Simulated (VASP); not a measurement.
# BeS in VASP: further runs

The runs below take BeS through single point, with PBE, r2SCAN, HSE06.

Program: VASP 6.6.1. These are calculated values, not measurements. Logs are shortened: lines on timing, memory, paths and dates and some standing lists are left out, and cuts for length are marked.

### 1 The cell of the first run

The structure is tetragonal, space group I-4m2 (No. 119). The conventional cell has a = 3.443 Å, b = 3.443 Å, c = 4.984 Å, α = 90.00°, β = 90.00°, γ = 90.00°. Be (site symmetry -4m2) has 4 S at 2.12 Å within 2.8 Å. S (site symmetry -4m2) has 4 Be at 2.12 Å within 2.8 Å.

### 2 Single point, PBE (uniaxial z strain +2.4%)

The input, INCAR:

```
SYSTEM = BeS
PREC = Accurate ; ENCUT = 520
EDIFF = 1E-7 ; ISMEAR = -1
SIGMA = 0.02 ; LREAL = .FALSE.
LASPH = .TRUE. ; NELM = 60
ALGO = Normal ; ISIF = 2
LWAVE = .FALSE. ; LCHARG = .FALSE.
GGA = PE ; NBANDS = 11
```

The input, KPOINTS:

```
regular mesh
0
G
  10 10 10
  0 0 0
```

The input, POSCAR:

```
BeS
1.0
    0.0000000000      2.4343066366      2.4917562732
    2.4343066366      0.0000000000      2.4917562732
    2.4343066366      2.4343066366      0.0000000000
Be S
1 1
Direct
    0.0000000000      0.0000000000      0.0000000000
    0.2500000000      0.2500000000      0.2500000000
```

Potentials or basis: VASP PAW PBE potentials, release 64 (Be, S).

Run with:

```sh
cat potpaw_PBE.64/Be/POTCAR potpaw_PBE.64/S/POTCAR > POTCAR
mpirun -np 1 vasp_std > vasp.out
```

OUTCAR:

```text
SYSTEM = BeS
   PREC = Accurate
   ENCUT = 520
   EDIFF = 1E-7
   ISMEAR = -1
   LREAL = .FALSE.
   LASPH = .TRUE.
   NELM = 60
   ISIF = 2
   GGA = PE

 ion  position               nearest neighbor table
   1  0.000  0.000  0.000-   2 2.12   2 2.12   2 2.12   2 2.12
   2  0.250  0.250  0.250-   1 2.12   1 2.12   1 2.12   1 2.12

  LATTYP: Found a body centered tetragonal cell.
 ALAT       =     3.4426294605
 C/A-ratio  =     1.4475890024

  Lattice vectors:

 A1 = (  -2.4343066366,   0.0000000000,   2.4917562732)
 A2 = (   2.4343066366,   0.0000000000,   2.4917562732)
 A3 = (   0.0000000000,   2.4343066366,  -2.4917562732)

Analysis of symmetry for initial positions (statically):
=====================================================================
 Subroutine PRICEL returns:
 Original cell was already a primitive cell.

 Routine SETGRP: Setting up the symmetry group for a
 body centered tetragonal supercell.

 Subroutine GETGRP returns: Found  8 space group operations
 (whereof  8 operations were pure point group operations)
 out of a pool of 16 trial point group operations.

The static configuration has the point symmetry D_2d.

Analysis of symmetry for dynamics (positions and initial velocities):
=====================================================================
 Subroutine PRICEL returns:
 Original cell was already a primitive cell.

 Routine SETGRP: Setting up the symmetry group for a
 body centered tetragonal supercell.

 Subroutine GETGRP returns: Found  8 space group operations
 (whereof  8 operations were pure point group operations)
 out of a pool of 16 trial point group operations.

The dynamic configuration has the point symmetry D_2d.

 Subroutine INISYM returns: Found  8 space group operations
 (whereof  8 operations are pure point group operations),
 and found     1 'primitive' translations

----------------------------------------------------------------------------------------

                                     Primitive cell

  volume of cell :      29.5315

  direct lattice vectors                    reciprocal lattice vectors
     0.000000000  2.434306637  2.491756273    -0.205397296  0.205397296  0.200661680
     2.434306637  0.000000000  2.491756273     0.205397296 -0.205397296  0.200661680
     2.434306637  2.434306637  0.000000000     0.205397296  0.205397296 -0.200661680

  length of vectors
     3.483489361  3.483489361  3.442629460     0.353045617  0.353045617  0.353045617

  position of ions in fractional coordinates (direct lattice)
[... 87 lines left out ...]
   POTIM  = 0.5000    time-step for ionic-motion
   TEBEG  =    0.0;   TEEND  =   0.0 temperature during run
   PSTRESS=    0.0 pullay stress
   NELECT =       8.0000    total number of electrons
   NUPDOWN=      -1.0000    fix difference up-down
   EMIN   =  10.00;   EMAX   =-10.00  energy-range for DOS
   EFERMI =   0.00;   METHOD = LEGACY
   ISMEAR =    -1;   SIGMA  =   0.02  broadening in eV -4-tet -1-fermi 0-gaus
   EFERMI_NEDOS =   21; number of points for ismear=-14 and -15
   IALGO  =     38    algorithm
   IMIX   =      4    mixing-type and parameters
     AMIX     =   0.40;   BMIX     =  1.00
     AMIX_MAG =   1.60;   BMIX_MAG =  1.00
  volume/ion in A,a.u.               =      14.77        99.64
  Fermi-wavevector in a.u.,A,eV,Ry     =   1.059277  2.001743 15.266652  1.122067
  Thomas-Fermi vector in A             =   2.194616
   LORBIT       =      0    0 simple, 1 ext, 2 COOP (PROOUT), +10 PAW based schemes
   GGA     = PE    functional components
   LHFCALC =     F    Hartree Fock is set to
   AEXX    =    0.0000 exact exchange contribution
   IVDW    =     0    specifies the selected vdW correction
   LEPSILON=     F    determine dielectric tensor
   LRPA    =     F    only Hartree local field effects (RPA)
 non-spin polarized calculation
  energy-cutoff  :      520.00
  volume of cell :       29.53
 maximum number of plane-waves:       810
 NGX is ok and might be reduce to    28

 number of electron       7.9999999 magnetization

 Free energy of the ion-electron system (eV)
  ---------------------------------------------------
  ext. energy  EPLUGINS =         0.00000000
  ---------------------------------------------------
  free energy    TOTEN  =       -10.00750062 eV

  energy without entropy =      -10.00750062  energy(sigma->0) =      -10.00750062

 E-fermi :   4.2187     XC(G=0):  -9.5879

 val. band max:        3.8635817440   @ k =   0.0000   0.0000   0.0000
 cond. band min:       6.9511324370   @ k =   0.5000   0.0000   0.5000
 fundamental gap:      3.0875506929
 Fermi energy:         4.2186960616

 k-point     1 :       0.0000    0.0000    0.0000
  band No.  band energies     occupation
      1      -9.6418      2.00000
      2       3.7374      2.00000
      3       3.8636      2.00000
      4       3.8636      2.00000
      5       9.4126      0.00000
      6       9.4957      0.00000
      7       9.4957      0.00000
      8       9.5287      0.00000
      9      16.3017      0.00000
     10      16.8184      0.00000
     11      18.4264      0.00000
[... 309 lines left out ...]
 k-point    24 :       0.4000    0.3000    0.0000
  band No.  band energies     occupation
      1      -8.1797      2.00000
      2      -0.2770      2.00000
      3       1.5432      2.00000
      4       1.8438      2.00000
      5       8.0259      0.00000
      6       9.7960      0.00000
      7      13.7423      0.00000
      8      13.9564      0.00000
      9      17.0483      0.00000
     10      19.1256      0.00000
     11      20.1991      0.00000

 [... further k-points ...]

------------------------ aborting loop because EDIFF is reached ----------------------------------------

  FORCE on cell =-STRESS in cart. coord.  units (eV):
  Direction    XX          YY          ZZ          XY          YZ          ZX
  --------------------------------------------------------------------------------------
  -------------------------------------------------------------------------------------
  Total       -0.1668180     -0.1668180     -0.5920664      0.0000000      0.0000000      0.0000000
  in kB       -9.0503907     -9.0503907    -32.1214310      0.0000000      0.0000000      0.0000000
  external PRESSURE =     -16.7407375 kB  Pullay stress =       0.0000000 kB

 VOLUME and BASIS-vectors are now :
 -----------------------------------------------------------------------------
  energy-cutoff  :      520.00
  volume of cell :       29.53
      direct lattice vectors                 reciprocal lattice vectors
     0.000000000  2.434306637  2.491756273    -0.205397296  0.205397296  0.200661680
     2.434306637  0.000000000  2.491756273     0.205397296 -0.205397296  0.200661680
     2.434306637  2.434306637  0.000000000     0.205397296  0.205397296 -0.200661680

 POSITION                                       TOTAL-FORCE (eV/Angst)
 -----------------------------------------------------------------------------------
      0.00000      0.00000      0.00000         0.000000      0.000000     -0.000000
      1.21715      1.21715      1.24588        -0.000000     -0.000000      0.000000
 -----------------------------------------------------------------------------------
    total drift:                               -0.000000     -0.000000     -0.000000

  FREE ENERGIE OF THE ION-ELECTRON SYSTEM (eV)
  ---------------------------------------------------
  free  energy   TOTEN  =       -10.0075006246 eV

  energy  without entropy=      -10.0075006246  energy(sigma->0) =      -10.00750062
```

OSZICAR:

```text
N       E                     dE             d eps       ncg     rms          rms(c)
DAV:   1     0.205554794777E+02    0.20555E+02   -0.38954E+03  2244   0.623E+02
DAV:   2    -0.888190629511E+01   -0.29437E+02   -0.28199E+02  2931   0.114E+02
DAV:   3    -0.101573955377E+02   -0.12755E+01   -0.12726E+01  2960   0.238E+01
DAV:   4    -0.101650089156E+02   -0.76134E-02   -0.76114E-02  2707   0.212E+00
DAV:   5    -0.101650788455E+02   -0.69930E-04   -0.69929E-04  2976   0.206E-01    0.540E+00
DAV:   6    -0.100408226386E+02    0.12426E+00   -0.12315E-01  2576   0.162E+00    0.369E+00
DAV:   7    -0.100060389711E+02    0.34784E-01   -0.10535E-01  2690   0.168E+00    0.104E+00
DAV:   8    -0.100073514170E+02   -0.13124E-02   -0.66022E-03  3023   0.406E-01    0.130E-01
DAV:   9    -0.100074395047E+02   -0.88088E-04   -0.49655E-04  2725   0.139E-01    0.267E-02
DAV:  10    -0.100074956630E+02   -0.56158E-04   -0.85300E-05  2679   0.539E-02    0.131E-02
DAV:  11    -0.100075002484E+02   -0.45854E-05   -0.15928E-05  2867   0.207E-02    0.905E-03
DAV:  12    -0.100075005509E+02   -0.30249E-06   -0.45695E-07  2774   0.450E-03    0.193E-03
DAV:  13    -0.100075006839E+02   -0.13305E-06   -0.94735E-08  2652   0.176E-03    0.276E-03
DAV:  14    -0.100075006246E+02    0.59311E-07   -0.12280E-08  1293   0.517E-04
   1 F= -.10007501E+02 E0= -.10007501E+02  d E =-.299145E-10
```

Run time: 42 s. Hardware: 1 thread of Intel Xeon Platinum 8488C (Sapphire Rapids), shared host; peak memory 0.17 GiB.

What came out:

```
Free energy            : -10.0075 eV
Pressure               : -1.7 GPa
Band gap on the k mesh : 3.09 eV (least direct gap 5.55 eV)
```

Levels at points of the mesh, in eV from the valence-band top:
| k point | band 2 | band 3 | band 4 | band 5 | band 6 | band 7 |
| --- | --- | --- | --- | --- | --- | --- |
| (0.00, 0.00, 0.00) | -0.13 | 0.00 | 0.00 | 5.55 | 5.63 | 5.63 |
| (0.50, 0.00, 0.00) | -5.61 | -1.13 | -0.92 | 5.28 | 6.46 | 6.63 |
| (0.50, 0.50, 0.00) | -4.99 | -2.44 | -2.44 | 3.26 | 5.05 | 12.45 |
| (0.50, 0.00, 0.50) | -4.83 | -2.64 | -2.61 | 3.09 | 4.83 | 12.39 |

Caveat: the cell differs from its parent crystal (uniaxial z strain +2.4%). A k mesh can miss the band edges.

### 3 Single point, r2SCAN (uniaxial z strain +2.4%)

POSCAR is that of step 2.

The input, INCAR.step1:

```
PREC = Accurate
ENCUT = 520
ISMEAR = 0
SIGMA = 0.01
LREAL = F
LASPH = T
NELM = 60
NBANDS = 11
GGA = PE
ALGO = Normal
EDIFF = 1E-4
LWAVE = T
LCHARG = F
```

The input, INCAR.step2:

```
PREC = Accurate
ENCUT = 520
EDIFF = 1E-6
ISMEAR = 0
SIGMA = 0.01
LREAL = F
LASPH = T
NELM = 60
ALGO = Normal
ISIF = 2
LWAVE = F
LCHARG = T
METAGGA = R2SCAN
LMIXTAU = T
LELF = T
LVHAR = T
NBANDS = 11
ISTART = 1
```

The input, KPOINTS:

```
Automatic mesh
0
Gamma
  10 10 10
```

Potentials or basis: VASP PAW PBE potentials, release 64 (Be, S).

Run with:

```sh
cat potpaw_PBE.64/Be/POTCAR potpaw_PBE.64/S/POTCAR > POTCAR
cp INCAR.step1 INCAR
mpirun -np 1 vasp_std > vasp.out
cp INCAR.step2 INCAR
mpirun -np 1 vasp_std > vasp.out
```

Run time: 2.6 min. Hardware: 1 thread of Intel Xeon Platinum 8488C (Sapphire Rapids), shared host; peak memory 0.17 GiB.

Results (log left out):

```yaml
Free_energy: -14.7799 eV
Pressure: -1.9 GPa
Band_gap_on_the_k_mesh: 3.55 eV (least direct gap 6.22 eV)
```

Stress tensor (GPa, compression positive):
```
-1.14  0.00  0.00
 0.00 -1.14  0.00
 0.00  0.00 -3.52
```

Levels at points of the mesh, in eV from the valence-band top:
```
           k point  band 2  band 3  band 4  band 5  band 6  band 7
(0.00, 0.00, 0.00)   -0.13    0.00    0.00    6.23    6.23    6.25
(0.50, 0.00, 0.00)   -5.77   -1.16   -0.94    5.89    7.04    7.22
(0.50, 0.50, 0.00)   -5.15   -2.51   -2.51    3.73    5.52   13.53
(0.50, 0.00, 0.50)   -5.00   -2.72   -2.68    3.55    5.30   13.43
```

Caveat: the cell differs from its parent crystal (uniaxial z strain +2.4%); the PAW data sets were made with another functional, which shifts forces and pressure a little. A k mesh can miss the band edges.

### 4 Single point, HSE06 (strain -4.2%)

The input, POSCAR:

```
BeS
1.0
    0.0000000000      2.3315788965      2.3315788965
    2.3315788965      0.0000000000      2.3315788965
    2.3315788965      2.3315788965      0.0000000000
Be S
1 1
Direct
    0.0000000000      0.0000000000      0.0000000000
    0.2500000000      0.2500000000      0.2500000000
```

The input, INCAR.step1:

```
ALGO = Normal
EDIFF = 1E-5
ENCUT = 520
GGA = PE
ISIF = 2
ISMEAR = 0
LASPH = True
LCHARG = False
LREAL = False
LWAVE = True
NBANDS = 11
NELM = 60
PREC = Accurate
SIGMA = 0.01
```

The input, INCAR.step2:

```
ALGO = Normal
EDIFF = 1E-7
ENCUT = 520
GGA = PE
HFSCREEN = 0.2079
ISIF = 2
ISMEAR = 0
ISTART = 1
LASPH = True
LCHARG = False
LHFCALC = True
LREAL = False
LWAVE = False
NBANDS = 11
NELM = 60
PREC = Accurate
PRECFOCK = Normal
SIGMA = 0.01
```

The input, KPOINTS:

```
k-points
0
Gamma
  6 6 6
```

Potentials or basis: VASP PAW PBE potentials, release 64 (Be, S).

Run with:

```sh
cat potpaw_PBE.64/Be/POTCAR potpaw_PBE.64/S/POTCAR > POTCAR
cp INCAR.step1 INCAR
mpirun -np 1 vasp_std > vasp.out
cp INCAR.step2 INCAR
mpirun -np 1 vasp_std > vasp.out
```

OUTCAR:

```text
EDIFF = 1E-7
   ENCUT = 520
   GGA = PE
   HFSCREEN = 0.2079
   ISIF = 2
   ISMEAR = 0
   ISTART = 1
   LASPH = True
   LHFCALC = True
   LREAL = False
   NELM = 60
   PREC = Accurate
   PRECFOCK = Normal

 ion  position               nearest neighbor table
   1  0.000  0.000  0.000-   2 2.02   2 2.02   2 2.02   2 2.02
   2  0.250  0.250  0.250-   1 2.02   1 2.02   1 2.02   1 2.02

  LATTYP: Found a face centered cubic cell.
 ALAT       =     4.6631577930

  Lattice vectors:

 A1 = (   0.0000000000,   2.3315788965,   2.3315788965)
 A2 = (   2.3315788965,   0.0000000000,   2.3315788965)
 A3 = (   2.3315788965,   2.3315788965,   0.0000000000)

Analysis of symmetry for initial positions (statically):
=====================================================================
 Subroutine PRICEL returns:
 Original cell was already a primitive cell.

 Routine SETGRP: Setting up the symmetry group for a
 face centered cubic supercell.

 Subroutine GETGRP returns: Found 24 space group operations
 (whereof 24 operations were pure point group operations)
 out of a pool of 48 trial point group operations.

The static configuration has the point symmetry T_d .

Analysis of symmetry for dynamics (positions and initial velocities):
=====================================================================
 Subroutine PRICEL returns:
 Original cell was already a primitive cell.

 Routine SETGRP: Setting up the symmetry group for a
 face centered cubic supercell.

 Subroutine GETGRP returns: Found 24 space group operations
 (whereof 24 operations were pure point group operations)
 out of a pool of 48 trial point group operations.

The dynamic configuration has the point symmetry T_d .

 Subroutine INISYM returns: Found 24 space group operations
 (whereof 24 operations are pure point group operations),
 and found     1 'primitive' translations

----------------------------------------------------------------------------------------

[... 118 lines left out ...]
   ENCUTFOCK=  -1.0 apply spherical cutoff to Coloumb kernel
   IVDW    =     0    specifies the selected vdW correction
   LEPSILON=     F    determine dielectric tensor
   LRPA    =     F    only Hartree local field effects (RPA)
 non-spin polarized calculation
 Gauss-broadening in eV      SIGMA  =   0.01
  energy-cutoff  :      520.00
  volume of cell :       25.35
 maximum number of plane-waves:       701
 NGX is ok and might be reduce to    28

 number of electron       7.9999999 magnetization

 Free energy of the ion-electron system (eV)
  ---------------------------------------------------
  ext. energy  EPLUGINS =         0.00000000
  ---------------------------------------------------
  free energy    TOTEN  =       -11.25496008 eV

  energy without entropy =      -11.25496008  energy(sigma->0) =      -11.25496008

 E-fermi :   4.9834     XC(G=0):  -8.4753

 val. band max:        4.8260637332   @ k =   0.0000   0.0000   0.0000
 cond. band min:       8.5664731060   @ k =   0.5000   0.5000   0.0000
 fundamental gap:      3.7404093729
 Fermi energy:         4.9834120527

 k-point     1 :       0.0000    0.0000    0.0000
  band No.  band energies     occupation
      1     -11.1829      2.00000
      2       4.8261      2.00000
      3       4.8261      2.00000
      4       4.8261      2.00000
      5      11.6066      0.00000
      6      11.6066      0.00000
      7      11.6066      0.00000
      8      12.9830      0.00000
      9      19.3485      0.00000
     10      19.3485      0.00000
     11      22.0593      0.00000
[... 197 lines left out ...]
 k-point    16 :      -0.3333    0.5000    0.1667
  band No.  band energies     occupation
      1      -8.2240      2.00000
      2      -0.8948      2.00000
      3       0.5092      2.00000
      4       0.7647      2.00000
      5      10.9883      0.00000
      6      12.6759      0.00000
      7      16.9308      0.00000
      8      17.4524      0.00000
      9      21.6747      0.00000
     10      22.3662      0.00000
     11      24.6447      0.00000

------------------------ aborting loop because EDIFF is reached ----------------------------------------

  FORCE on cell =-STRESS in cart. coord.  units (eV):
  Direction    XX          YY          ZZ          XY          YZ          ZX
  --------------------------------------------------------------------------------------
  -------------------------------------------------------------------------------------
  Total        2.3127215      2.3127215      2.3127215     -0.0000000     -0.0000000     -0.0000000
  in kB      146.1684287    146.1684287    146.1684287     -0.0000000     -0.0000000     -0.0000000
  external PRESSURE =     146.1684287 kB  Pullay stress =       0.0000000 kB

 VOLUME and BASIS-vectors are now :
 -----------------------------------------------------------------------------
  energy-cutoff  :      520.00
  volume of cell :       25.35
      direct lattice vectors                 reciprocal lattice vectors
     0.000000000  2.331578896  2.331578896    -0.214446957  0.214446957  0.214446957
     2.331578896  0.000000000  2.331578896     0.214446957 -0.214446957  0.214446957
     2.331578896  2.331578896  0.000000000     0.214446957  0.214446957 -0.214446957

 POSITION                                       TOTAL-FORCE (eV/Angst)
 -----------------------------------------------------------------------------------
      0.00000      0.00000      0.00000         0.000000      0.000000      0.000000
      1.16579      1.16579      1.16579        -0.000000     -0.000000     -0.000000
 -----------------------------------------------------------------------------------
    total drift:                               -0.000000     -0.000000     -0.000000

  FREE ENERGIE OF THE ION-ELECTRON SYSTEM (eV)
  ---------------------------------------------------
  free  energy   TOTEN  =       -11.2549600824 eV

  energy  without entropy=      -11.2549600824  energy(sigma->0) =      -11.25496008
```

OUTCAR.step1:

```text
EDIFF = 1E-5
   ENCUT = 520
   GGA = PE
   ISIF = 2
   ISMEAR = 0
[... 435 lines left out ...]
 -----------------------------------------------------------------------------------
      0.00000      0.00000      0.00000         0.000000      0.000000      0.000000
      1.16579      1.16579      1.16579        -0.000000     -0.000000     -0.000000
 -----------------------------------------------------------------------------------
    total drift:                               -0.000000     -0.000000     -0.000000

  FREE ENERGIE OF THE ION-ELECTRON SYSTEM (eV)
  ---------------------------------------------------
  free  energy   TOTEN  =        -9.8452141741 eV

  energy  without entropy=       -9.8452141741  energy(sigma->0) =       -9.84521417
```

Wall time 12 min (1 thread of Intel Xeon Platinum 8488C (Sapphire Rapids), shared host); peak memory 0.25 GiB.

Results:

* Free energy: -11.2550 eV
* Pressure: 14.6 GPa
* Band gap on the k mesh: 3.74 eV (least direct gap 6.78 eV)

Caveat: the cell differs from its parent crystal (strain -4.2%); the cell stands under pressure; the PAW data sets were made with another functional, which shifts forces and pressure a little. A k mesh can miss the band edges.

(Part 1 of 2 ends here.)
